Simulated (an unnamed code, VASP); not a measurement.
# Al8H: VASP beside the unnamed code

File INCAR:

```
SYSTEM = Al8H
ALGO     = Fast           ! electronic algorithm
DIPOL    = 0.5 0.5 0.294
EDIFF    = 1E-6           ! SCF threshold, eV
ENCUT    = 520            ! plane-wave cutoff, eV
GGA      = PE             ! functional
IDIPOL   = 3            
ISIF     = 2              ! what is computed and relaxed
ISMEAR   = 0              ! smearing method
LASPH    = .TRUE.         ! aspherical terms in the spheres
LCHARG   = .FALSE.        ! write CHGCAR
LDIPOL   = .TRUE.       
LREAL    = Auto         
LWAVE    = .FALSE.        ! write WAVECAR
NBANDS   = 40             ! bands
NELM     = 100            ! most SCF steps
PREC     = Accurate       ! precision mode
SIGMA    = 0.1            ! smearing width, eV
```

The input KPOINTS:

```
k-points
0
G
  5 4 1
  0 0 0
```

Contents of POSCAR:

```
Al8H
1.0
    5.7143028096      0.0000000000      0.0000000000
    0.0000000000      8.0812445328      0.0000000000
    0.0000000000      0.0000000000     22.2437981863
Al H
16 2
Direct
    0.2500000000      0.2500000000      0.1798254042
    0.2500000000      0.7500000000      0.1798254042
    0.7500000000      0.2500000000      0.1798254042
    0.7500000000      0.7500000000      0.1798254042
    0.0000000000      0.0000000000      0.2440489550
    0.0000000000      0.5000000000      0.2440489550
    0.5000000000      0.0000000000      0.2440489550
    0.5000000000      0.5000000000      0.2440489550
    0.2500000000      0.2500000000      0.3102692916
    0.2500000000      0.7500000000      0.3102692916
    0.7500000000      0.2500000000      0.3102692916
    0.7500000000      0.7500000000      0.3102692916
    0.0000000000      0.0000000000      0.3706110853
    0.0000000000      0.5000000000      0.3706110853
    0.5000000000      0.0000000000      0.3706110853
    0.5000000000      0.5000000000      0.3706110853
    0.7500000000     -0.0568600539      0.4339995403
    0.7500000000      0.0568600539      0.4339995403
```

Input for the unnamed code:

```yaml
crystal:
  lattice:
    - [5.7143028096, 0.0, 0.0]
    - [0.0, 8.0812445328, 0.0]
    - [0.0, 0.0, 22.2437981863]
  atoms:
    - { symbol: Al, position: [0.25, 0.25, 0.1798254042] }
    - { symbol: Al, position: [0.25, 0.75, 0.1798254042] }
    - { symbol: Al, position: [0.75, 0.25, 0.1798254042] }
    - { symbol: Al, position: [0.75, 0.75, 0.1798254042] }
    - { symbol: Al, position: [0.0, 0.0, 0.244048955] }
    - { symbol: Al, position: [0.0, 0.5, 0.244048955] }
    - { symbol: Al, position: [0.5, 0.0, 0.244048955] }
    - { symbol: Al, position: [0.5, 0.5, 0.244048955] }
    - { symbol: Al, position: [0.25, 0.25, 0.3102692916] }
    - { symbol: Al, position: [0.25, 0.75, 0.3102692916] }
    - { symbol: Al, position: [0.75, 0.25, 0.3102692916] }
    - { symbol: Al, position: [0.75, 0.75, 0.3102692916] }
    - { symbol: Al, position: [0.0, 0.0, 0.3706110853] }
    - { symbol: Al, position: [0.0, 0.5, 0.3706110853] }
    - { symbol: Al, position: [0.5, 0.0, 0.3706110853] }
    - { symbol: Al, position: [0.5, 0.5, 0.3706110853] }
    - { symbol: H, position: [0.75, -0.0568600539, 0.4339995403] }
    - { symbol: H, position: [0.75, 0.0568600539, 0.4339995403] }
basis:
  ecutwfc: 420
kpoints:
  mp_grid: { grid: [5, 4, 1] }
hamiltonian:
  xc: pbe
scf:
  occupations: { method: gaussian, width: 0.1 }
output:
  forces: true
  eigenvalues: true
  write_density: true
  write_potential: true
  elf: true
  volumetric_format: npy
efield:
  axis: 3
  dipole_correction: true
  ramp_width: 0.04
```

Alike in both runs: task single point; functional PBE; k mesh 5 × 4 × 1; occupations gaussian, width 0.1 eV; no spin polarisation.

```csv
,VASP,unnamed code
version,VASP 6.6.1,unnamed code
potentials or method,"VASP PAW PBE potentials, release 64 (Al, H)","scalar-relativistic, plane waves, PAW"
plane-wave cutoff (eV),520,420
valence electrons in the cell,50,50
```

```tsv
	VASP	unnamed code	unnamed code less VASP
gap on the k mesh at the Fermi level (eV)	none	none	-
rms of the force components (eV/Å)	0.405	0.405	+0.0001
```

Atom by atom the forces differ by 0.001 eV/Å (rms over components). A gap of «none» marks a metal or a gap that the smearing closes. The unnamed code's warnings: xc potential rough in thin density.

How long it took:

|  | VASP | unnamed code |
| --- | --- | --- |
| wall time | not given | 42 s |
| run on | 1 core | 1 thread |
| processor | virtual AMD Turin | Intel Xeon Platinum 8259CL (Skylake/Cascade Lake) |
| launch command | `mpirun -np 1 vasp_std > vasp.out` | `dft run input.yaml --threads 1 --pin off --max-ram 3072MiB --backend cpu --events-out ev --progress --plain --runs-dir out` |

Each run was timed once on a shared host, so it is rough. A run may also have computed things that aren't shown. The unnamed code was a development build. These times show the scale of the cost.
